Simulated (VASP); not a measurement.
A run of VASP 6.6.1:

INCAR

```
SYSTEM = SrTiO3
PREC = Accurate
ENCUT = 520
EDIFF = 1E-7
ISMEAR = 0
SIGMA = 0.05
LREAL = .FALSE.
LASPH = .TRUE.
NELM = 60
ALGO = Normal
ISIF = 2
LWAVE = .FALSE.
LCHARG = .FALSE.
GGA = PE
NBANDS = 28
```

The input KPOINTS:

```
regular mesh
0
G
  8 8 8
  0 0 0
```

The input POSCAR:

```
SrTiO3
1.0
    3.9364094381      0.0000000000      0.0000000000
    0.0000000000      3.9364094381      0.0000000000
    0.0000000000      0.0000000000      3.9364094381
Sr Ti O
1 1 3
Direct
   -0.0119905429      0.0000000000      0.0000000000
    0.5146326242      0.5000000000      0.5000000000
    0.0050821413      0.5000000000      0.5000000000
    0.5084030993      0.0000000000      0.5000000000
    0.5084030993      0.5000000000      0.0000000000
```

Potentials or basis: VASP PAW PBE potentials, release 64 (Sr_sv, Ti_sv, O).

Run with:

```bash
$ cat potpaw_PBE.64/Sr_sv/POTCAR potpaw_PBE.64/Ti_sv/POTCAR potpaw_PBE.64/O/POTCAR > POTCAR
$ mpirun -np 1 vasp_std > vasp.out
```

Hardware: 1 thread of Intel(R) Xeon(R) Platinum 8488C (Sapphire Rapids), on a shared host.

Question: How long does it take, and how much memory?

Answer: Wall time 2.8 min on 1 thread of Intel(R) Xeon(R) Platinum 8488C (Sapphire Rapids), on a shared host, peak memory 0.26 GiB. Counts: scf iterations 18, k points 75.
